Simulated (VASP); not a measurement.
A run of VASP 6.6.1 is set up as follows.

Contents of INCAR:

```
ALGO = Normal
EDIFF = 1E-6
ENCUT = 600
GGA = PE
GGA_COMPAT = False
ISIF = 2
ISMEAR = 0
ISPIN = 2
LASPH = True
LCHARG = False
LORBIT = 11
LREAL = False
LWAVE = False
MAGMOM = 0 1 1 1 1 1
NBANDS = 34
NELM = 200
PREC = Accurate
SIGMA = 0.1
```

The input KPOINTS:

```
k-points
0
Gamma
  6 6 4
```

File POSCAR:

```
GaO5
1.0
    4.1706397600      0.0000000000      0.0000000000
   -2.0853198800      3.6118799800      0.0000000000
    0.0000000000      0.0000000000      4.2468198000
Ga O
1 5
Direct
    0.0000000000      0.0000000000      0.5000000000
    0.3333333300      0.6666666700      0.5838458000
    0.6666666700      0.3333333300      0.4161542000
    0.5000000000      0.0000000000      0.0000000000
    0.0000000000      0.5000000000      0.0000000000
    0.5000000000      0.5000000000      0.0000000000
```

Potentials or basis: VASP PAW PBE potentials, release 64 (Ga_d, O).

The run is started by

```bash
$ cat potpaw_PBE.64/Ga_d/POTCAR potpaw_PBE.64/O/POTCAR > POTCAR
$ mpirun -np 1 vasp_std > vasp.out
```

Problem. What does it give for the net moment?

Solution. 3.75 μB per cell.

Problem. Estimate the largest force.

Solution. 0.231 eV/Å.

Problem. Estimate the pressure.

Solution. -7.2 GPa.

Stress tensor (GPa, compression positive):
```
-16.70   0.00   0.00
  0.00 -16.70   0.00
  0.00   0.00  11.90
```

Caveat: the k points lie up to 0.37 Å⁻¹ apart.

Time and hardware: the PBE single point behind this (6 atoms in its input) needed 3.8 min on one MPI rank of virtual AMD Turin. The host was shared with other jobs.
